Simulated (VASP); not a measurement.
# Ta (Fm-3m) in VASP: single point with r2SCAN

Aim: the single point of Ta with r2SCAN.

Program: VASP 6.6.1. These are calculated values, not measurements. Logs are shortened: lines on timing, memory, paths and dates and some standing lists are left out, and cuts for length are marked.

## Step 1: The cell of the first run

Symmetry: Fm-3m, No. 225, cubic system. The conventional cell has a = 4.233 Å, b = 4.233 Å, c = 4.233 Å, α = 90.00°, β = 90.00°, γ = 90.00°. Ta (site symmetry m-3m) has 12 Ta at 2.99 Å within 3.9 Å.

This isn't the form of Ta at room conditions, which is bcc.

## Step 2: Single point, r2SCAN

Contents of POSCAR:

```
Ta
1.0
    0.0000000000      2.1162810319      2.1162810319
    2.1162810319      0.0000000000      2.1162810319
    2.1162810319      2.1162810319      0.0000000000
Ta
1
Direct
    0.0000000000      0.0000000000      0.0000000000
```

Contents of INCAR.step1:

```
SYSTEM = Ta
PREC     = Accurate       ! precision mode
ENCUT    = 550            ! plane-wave cutoff, eV
ISMEAR   = 0              ! smearing method
SIGMA    = 0.05           ! smearing width, eV
LREAL    = .FALSE.        ! projectors in reciprocal space
LASPH    = .TRUE.         ! aspherical terms in the spheres
NELM     = 120            ! most SCF steps
NBANDS   = 12             ! bands
GGA      = PE             ! functional
ALGO     = Normal         ! electronic algorithm
EDIFF    = 1E-5           ! SCF threshold, eV
LWAVE    = .TRUE.         ! write WAVECAR
LCHARG   = .FALSE.        ! write CHGCAR
GGA_COMPAT= .FALSE.
```

Contents of INCAR.step2:

```
SYSTEM = Ta
PREC     = Accurate       ! precision mode
ENCUT    = 550            ! plane-wave cutoff, eV
EDIFF    = 1E-6           ! SCF threshold, eV
ISMEAR   = 0              ! smearing method
SIGMA    = 0.05           ! smearing width, eV
LREAL    = .FALSE.        ! projectors in reciprocal space
LASPH    = .TRUE.         ! aspherical terms in the spheres
NELM     = 120            ! most SCF steps
ALGO     = Normal         ! electronic algorithm
ISIF     = 2              ! what is computed and relaxed
LWAVE    = .FALSE.        ! write WAVECAR
LCHARG   = .FALSE.        ! write CHGCAR
METAGGA  = R2SCAN         ! meta-GGA
LMIXTAU  = .TRUE.       
NBANDS   = 12             ! bands
ISTART   = 1            
GGA_COMPAT= .FALSE.
```

Contents of KPOINTS:

```
regular mesh
0
G
  18 18 18
  0 0 0
```

Potentials or basis: VASP PAW PBE potentials, release 64 (Ta_pv).

Run with:

```
> cat potpaw_PBE.64/Ta_pv/POTCAR > POTCAR
> cp INCAR.step1 INCAR
> mpirun -np 1 vasp_std > vasp.out
> cp INCAR.step2 INCAR
> mpirun -np 1 vasp_std > vasp.out
```

OUTCAR:

```text
SYSTEM = Ta
   PREC = Accurate
   ENCUT = 550
   EDIFF = 1E-6
   ISMEAR = 0
   LREAL = .FALSE.
   LASPH = .TRUE.
   NELM = 120
   ISIF = 2
   METAGGA = R2SCAN
   ISTART = 1

 ion  position               nearest neighbor table
   1  0.000  0.000  0.000-

  LATTYP: Found a face centered cubic cell.
 ALAT       =     4.2325620638

  Lattice vectors:

 A1 = (   0.0000000000,   2.1162810319,   2.1162810319)
 A2 = (   2.1162810319,   0.0000000000,   2.1162810319)
 A3 = (   2.1162810319,   2.1162810319,   0.0000000000)

Analysis of symmetry for initial positions (statically):
=====================================================================
 Subroutine PRICEL returns:
 Original cell was already a primitive cell.

 Routine SETGRP: Setting up the symmetry group for a
 face centered cubic supercell.

 Subroutine GETGRP returns: Found 48 space group operations
 (whereof 48 operations were pure point group operations)
 out of a pool of 48 trial point group operations.

The static configuration has the point symmetry O_h .

Analysis of symmetry for dynamics (positions and initial velocities):
=====================================================================
 Subroutine PRICEL returns:
 Original cell was already a primitive cell.

 Routine SETGRP: Setting up the symmetry group for a
 face centered cubic supercell.

 Subroutine GETGRP returns: Found 48 space group operations
 (whereof 48 operations were pure point group operations)
 out of a pool of 48 trial point group operations.

The dynamic configuration has the point symmetry O_h .

 Subroutine INISYM returns: Found 48 space group operations
 (whereof 48 operations are pure point group operations),
 and found     1 'primitive' translations

----------------------------------------------------------------------------------------

                                     Primitive cell

  volume of cell :      18.9561

  direct lattice vectors                    reciprocal lattice vectors
     0.000000000  2.116281032  2.116281032    -0.236263517  0.236263517  0.236263517
     2.116281032  0.000000000  2.116281032     0.236263517 -0.236263517  0.236263517
     2.116281032  2.116281032  0.000000000     0.236263517  0.236263517 -0.236263517

  length of vectors
     2.992873337  2.992873337  2.992873337     0.409220416  0.409220416  0.409220416

  position of ions in fractional coordinates (direct lattice)
     0.000000000  0.000000000  0.000000000

  ion indices of the primitive-cell ions
   primitive index   ion index
                 1           1

----------------------------------------------------------------------------------------

 KPOINTS: regular mesh

Automatic generation of k-mesh.
 Grid dimensions read from file:
 generate k-points for:   18   18   18

 Generating k-lattice:

  Cartesian coordinates                     Fractional coordinates (reciprocal lattice)
    -0.013125751  0.013125751  0.013125751     0.055555556  0.000000000  0.000000000
     0.013125751 -0.013125751  0.013125751     0.000000000  0.055555556  0.000000000
     0.013125751  0.013125751 -0.013125751     0.000000000  0.000000000  0.055555556

  Length of vectors
     0.022734468  0.022734468  0.022734468

  Shift w.r.t. Gamma in fractional coordinates (k-lattice)
     0.000000000  0.000000000  0.000000000

 Subroutine IBZKPT returns following result:
 ===========================================

 Found    195 irreducible k-points:

 Following reciprocal coordinates:
            Coordinates               Weight
  0.000000  0.000000  0.000000      1.000000
  0.055556  0.000000  0.000000      8.000000
  0.111111  0.000000  0.000000      8.000000
  0.166667  0.000000  0.000000      8.000000
  0.222222  0.000000  0.000000      8.000000
  0.277778  0.000000  0.000000      8.000000
[... 16 lines left out ...]
 -0.277778  0.055556  0.000000     24.000000
 -0.222222  0.055556  0.000000     24.000000
 [... further k-points ...]
   k-points           NKPTS =    195   k-points in BZ     NKDIM =    195   number of bands    NBANDS=     12
   number of dos      NEDOS =    301   number of ions     NIONS =      1
   total plane-waves  NPLWV =  13824
   dimension x,y,z NGX =    24 NGY =   24 NGZ =   24
   dimension x,y,z NGXF=    48 NGYF=   48 NGZF=   48
   ions per type =               1
   NGX,Y,Z   is equivalent  to a cutoff of  13.33, 13.33, 13.33 a.u.
   NGXF,Y,Z  is equivalent  to a cutoff of  26.66, 26.66, 26.66 a.u.
 SYSTEM =  Ta
   PREC   = accura    normal or accurate (medium, high low for compatibility)
   ISTART =      1    job   : 0-new  1-cont  2-samecut
   ICHARG =      0    charge: 1-file 2-atom 10-const
   ISPIN  =      1    spin polarized calculation?
   LNONCOLLINEAR =      F non collinear calculations
   LSORBIT =      F    spin-orbit coupling
   LASPH  =      T    aspherical Exc in radial PAW
   ENCUT  =  550.0 eV  40.42 Ry    6.36 a.u.   5.72  5.72  5.72*2*pi/ulx,y,z
   NELM   =    120;   NELMIN=  2; NELMDL=  0     # of ELM steps
   EDIFF  = 0.1E-05   stopping-criterion for ELM
   LREAL  =      F    real-space projection
   EDIFFG = 0.1E-04   stopping-criterion for IOM
   NSW    =      0    number of steps for IOM
   IBRION =     -1    ionic relax: 0-MD 1-quasi-New 2-CG
   NFREE  =      0    steps in history (QN), initial steepest desc. (CG)
   ISIF   =      2    stress and relaxation
   ISYM   =      2    0-nonsym 1-usesym 2-fastsym
   POTIM  = 0.5000    time-step for ionic-motion
   TEBEG  =    0.0;   TEEND  =   0.0 temperature during run
   PSTRESS=    0.0 pullay stress
   NELECT =      11.0000    total number of electrons
   NUPDOWN=      -1.0000    fix difference up-down
   EMIN   =  10.00;   EMAX   =-10.00  energy-range for DOS
   EFERMI =   0.00;   METHOD = LEGACY
   ISMEAR =     0;   SIGMA  =   0.05  broadening in eV -4-tet -1-fermi 0-gaus
   EFERMI_NEDOS =   21; number of points for ismear=-14 and -15
   IALGO  =     38    algorithm
   IMIX   =      4    mixing-type and parameters
     AMIX     =   0.40;   BMIX     =  1.00
     AMIX_MAG =   1.60;   BMIX_MAG =  1.00
  volume/ion in A,a.u.               =      18.96       127.92
  Fermi-wavevector in a.u.,A,eV,Ry     =   1.365492  2.580405 25.368981  1.864567
  Thomas-Fermi vector in A             =   2.491715
   LORBIT       =      0    0 simple, 1 ext, 2 COOP (PROOUT), +10 PAW based schemes
   METAGGA = R2SCAN    functional components
   LHFCALC =     F    Hartree Fock is set to
   AEXX    =    0.0000 exact exchange contribution
   IVDW    =     0    specifies the selected vdW correction
   LEPSILON=     F    determine dielectric tensor
   LRPA    =     F    only Hartree local field effects (RPA)
 non-spin polarized calculation
 Gauss-broadening in eV      SIGMA  =   0.05
  energy-cutoff  :      550.00
  volume of cell :       18.96
 maximum number of plane-waves:       568
   NGX = 11   NGY = 11   NGZ = 11

 number of electron      11.0000001 magnetization

 Free energy of the ion-electron system (eV)
  ---------------------------------------------------
  ext. energy  EPLUGINS =         0.00000000
  ---------------------------------------------------
  free energy    TOTEN  =       -48.33768923 eV

  energy without entropy =      -48.33645770  energy(sigma->0) =      -48.33707347

 E-fermi :   5.3255     XC(G=0): -13.4722

 val. band max:        5.3105268451   @ k =   0.3889   0.2222   0.1111
 cond. band min:       5.3270826037   @ k =  -0.4444   0.3333   0.0556
 fundamental gap:      0.0165557587
 Fermi energy:         5.3254763098

 k-point     1 :       0.0000    0.0000    0.0000
  band No.  band energies     occupation
      1     -29.5389      2.00000
      2     -29.5389      2.00000
      3     -29.5389      2.00000
      4      -3.2064      2.00000
      5       5.8326      0.00000
      6       5.8326      0.00000
      7       5.8326      0.00000
      8       9.0463      0.00000
      9       9.0463      0.00000
     10      16.7031      0.00000
     11      18.3112      0.00000
     12      23.5473      0.00000

 k-point     2 :       0.0556    0.0000    0.0000
  band No.  band energies     occupation
      1     -29.5724      2.00000
      2     -29.5431      2.00000
      3     -29.5431      2.00000
      4      -3.0781      2.00000
      5       5.7157      0.00000
      6       5.8937      0.00000
      7       5.8938      0.00000
      8       8.9852      0.00000
      9       8.9852      0.00000
     10      16.7030      0.00000
     11      18.5842      0.00000
     12      22.8222      0.00000

 k-point     3 :       0.1111    0.0000    0.0000
  band No.  band energies     occupation
      1     -29.6679      2.00000
      2     -29.5552      2.00000
      3     -29.5552      2.00000
      4      -2.7055      2.00000
      5       5.4106      0.01604
      6       6.0545      0.00000
      7       6.0545      0.00000
      8       8.8450      0.00000
      9       8.8450      0.00000
     10      16.7029      0.00000
     11      19.3131      0.00000
     12      21.5768      0.00000

 k-point     4 :       0.1667    0.0000    0.0000
  band No.  band energies     occupation
      1     -29.8118      2.00000
      2     -29.5736      2.00000
      3     -29.5736      2.00000
      4      -2.1265      2.00000
      5       5.0252      2.00000
      6       6.2362      0.00000
      7       6.2362      0.00000
      8       8.7503      0.00000
      9       8.7503      0.00000
     10      16.7024      0.00000
     11      19.7715      0.00000
     12      20.9622      0.00000

 k-point     5 :       0.2222    0.0000    0.0000
  band No.  band energies     occupation
      1     -29.9843      2.00000
      2     -29.5960      2.00000
      3     -29.5960      2.00000
      4      -1.4116      2.00000
      5       4.6859      2.00000
      6       6.3114      0.00000
      7       6.3114      0.00000
      8       8.8730      0.00000
      9       8.8730      0.00000
     10      16.7016      0.00000
     11      18.8836      0.00000
     12      21.8074      0.00000
[... 228 lines left out ...]
      1     -30.4846      2.00000
      2     -29.6958      2.00000
      3     -29.6614      2.00000
      4       0.5050      2.00000
      5       5.0849      2.00000
      6       5.7068      0.00000
      7       5.8743      0.00000
      8      10.4582      0.00000
      9      11.2493      0.00000
     10      16.3123      0.00000
     11      16.7330      0.00000
     12      18.9899      0.00000

 k-point    22 :      -0.3333    0.0556    0.0000
  band No.  band energies     occupation
      1     -30.3704      2.00000
      2     -29.6829      2.00000
      3     -29.6411      2.00000
      4       0.2026      2.00000
      5       4.6639      2.00000
      6       5.8478      0.00000
      7       6.0451      0.00000
      8       9.7214      0.00000
      9      10.6901      0.00000
     10      16.6829      0.00000
     11      17.0920      0.00000
     12      20.2665      0.00000

 k-point    23 :      -0.2778    0.0556    0.0000
  band No.  band energies     occupation
      1     -30.2193      2.00000
      2     -29.6631      2.00000
      3     -29.6174      2.00000
      4      -0.3417      2.00000
      5       4.4483      2.00000
      6       6.0577      0.00000
      7       6.2536      0.00000
      8       9.0099      0.00000
      9      10.0442      0.00000
     10      16.6984      0.00000
     11      17.8765      0.00000
     12      21.6829      0.00000

 k-point    24 :      -0.2222    0.0556    0.0000
  band No.  band energies     occupation
      1     -30.0477      2.00000
      2     -29.6385      2.00000
      3     -29.5930      2.00000
      4      -1.0575      2.00000
      5       4.5285      2.00000
      6       6.2318      0.00000
      7       6.4067      0.00000
      8       8.4923      0.00000
      9       9.4884      0.00000
     10      16.7012      0.00000
     11      18.7763      0.00000
     12      22.1165      0.00000

 [... further k-points ...]

------------------------ aborting loop because EDIFF is reached ----------------------------------------

  FORCE on cell =-STRESS in cart. coord.  units (eV):
  Direction    XX          YY          ZZ          XY          YZ          ZX
  --------------------------------------------------------------------------------------
  -------------------------------------------------------------------------------------
  Total       -0.3503456     -0.3503456     -0.3503456     -0.0000000     -0.0000000      0.0000000
  in kB      -29.6112839    -29.6112839    -29.6112839     -0.0000000     -0.0000000      0.0000000
  external PRESSURE =     -29.6112839 kB  Pullay stress =       0.0000000 kB

 VOLUME and BASIS-vectors are now :
 -----------------------------------------------------------------------------
  energy-cutoff  :      550.00
  volume of cell :       18.96
      direct lattice vectors                 reciprocal lattice vectors
     0.000000000  2.116281032  2.116281032    -0.236263517  0.236263517  0.236263517
     2.116281032  0.000000000  2.116281032     0.236263517 -0.236263517  0.236263517
     2.116281032  2.116281032  0.000000000     0.236263517  0.236263517 -0.236263517

 POSITION                                       TOTAL-FORCE (eV/Angst)
 -----------------------------------------------------------------------------------
      0.00000      0.00000      0.00000         0.000000      0.000000      0.000000
 -----------------------------------------------------------------------------------
    total drift:                                0.000000     -0.000000     -0.000000

  FREE ENERGIE OF THE ION-ELECTRON SYSTEM (eV)
  ---------------------------------------------------
  free  energy   TOTEN  =       -48.3376892327 eV

  energy  without entropy=      -48.3364576987  energy(sigma->0) =      -48.33707347
```

It took 3.7 min on 1 thread of Intel Xeon (Emerald Rapids), shared host; peak memory 0.18 GiB.

What came out:

```
Free energy            : -48.3377 eV
Pressure               : -3.0 GPa
Band gap on the k mesh : zero (an odd number of electrons rules out a gap without spin polarisation)
```

Caveat: the PAW data sets were made with another functional, which shifts forces and pressure a little; spin-orbit coupling is left out, which moves the levels of the heavy elements.
